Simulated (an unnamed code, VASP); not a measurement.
# La3Hf2O3 in VASP and in the unnamed code

Contents of INCAR:

```
ALGO = Normal
EDIFF = 1E-6
EDIFFG = -0.01
ENCUT = 600
GGA = PE
IBRION = 2
ISIF = 3
ISMEAR = 0
LASPH = T
LCHARG = F
LREAL = F
LWAVE = F
NELM = 60
NSW = 100
PREC = Accurate
SIGMA = 0.1
```

KPOINTS

```
k-points
0
Gamma
  6 6 6
```

POSCAR

```
La3Hf2O3
1.0
    3.4312416336      1.9810282808      4.1064480610
   -3.4312416336      1.9810282808      4.1064480610
    0.0000000000     -3.9620565616      4.1064480610
La Hf O
3 2 3
Direct
    0.5000000000      0.5000000000      0.0000000000
    0.0000000000      0.5000000000      0.5000000000
    0.5000000000      0.0000000000      0.5000000000
    0.1146959322      0.1146959322      0.1146959322
    0.8853040678      0.8853040678      0.8853040678
    0.0000000000      0.0000000000      0.5000000000
    0.5000000000      0.0000000000      0.0000000000
    0.0000000000      0.5000000000      0.0000000000
```

Input for the unnamed code:

```yaml
crystal:
  lattice:
    - [3.4312416336, 1.9810282808, 4.106448061]
    - [-3.4312416336, 1.9810282808, 4.106448061]
    - [0.0, -3.9620565616, 4.106448061]
  atoms:
    - { symbol: La, position: [0.5, 0.5, 0.0] }
    - { symbol: La, position: [0.0, 0.5, 0.5] }
    - { symbol: La, position: [0.5, 0.0, 0.5] }
    - { symbol: Hf, position: [0.1146959322, 0.1146959322, 0.1146959322] }
    - { symbol: Hf, position: [0.8853040678, 0.8853040678, 0.8853040678] }
    - { symbol: O, position: [0.0, 0.0, 0.5] }
    - { symbol: O, position: [0.5, 0.0, 0.0] }
    - { symbol: O, position: [0.0, 0.5, 0.0] }
basis:
  ecutwfc: 420
kpoints:
  mp_grid: { grid: [6, 6, 6] }
hamiltonian:
  xc: pbe
scf:
  occupations: { method: gaussian, width: 0.1 }
output:
  forces: true
  stress: true
  eigenvalues: true
relax:
  adjacent_minimum: "off"
  f_tol: 0.01
  max_steps: 80
  cell: { stress_tol: 0.05 }
```

Alike in both runs: task relaxation of cell and atoms; functional PBE; k mesh 6 × 6 × 6; occupations gaussian, width 0.1 eV; no spin polarisation.

```csv
,VASP,unnamed code
version,VASP 6.6.1,unnamed code
potentials or method,"VASP PAW PBE potentials, release 64 (La, Hf_pv, O)","scalar-relativistic, plane waves, PAW"
plane-wave cutoff (eV),600,420
valence electrons in the cell,71,103
```

|  | VASP | unnamed code | unnamed code less VASP |
| --- | --- | --- | --- |
| gap on the k mesh at the Fermi level, each at its own relaxed structure (eV) | none | none | - |
| relaxed volume (Å³/atom) | 20.79 | 20.93 | +0.136 |
| relaxed length of the cell vector where the two differ most in proportion (Å) | 5.703 | 5.716 | +0.0123 |

A gap of «none» marks a metal or a gap that the smearing closes. VASP's potentials hold 71 valence electrons a cell and the unnamed code's 103, so a difference there can come from the potentials and not from the codes.

Neither program's run includes spin-orbit coupling.

Time and hardware:

|  | VASP | unnamed code |
| --- | --- | --- |
| wall time | not given | 177 s |
| run on | 1 core | 1 thread |
| processor | Intel Xeon Platinum 8259CL (Skylake/Cascade Lake) | Arm Neoverse V2 |
| launch command | `mpirun -np 1 vasp_std > vasp.out` | `dft run input.yaml --threads 1 --pin off --max-ram 2560MiB --backend cpu --events-out ev --progress --plain --runs-dir out` |

Each time is that of a single run on a host shared with other jobs, which can slow it. The unnamed code's time covers its whole relaxation, of 6 steps. The unnamed code was a development build. These times show the scale of the cost.
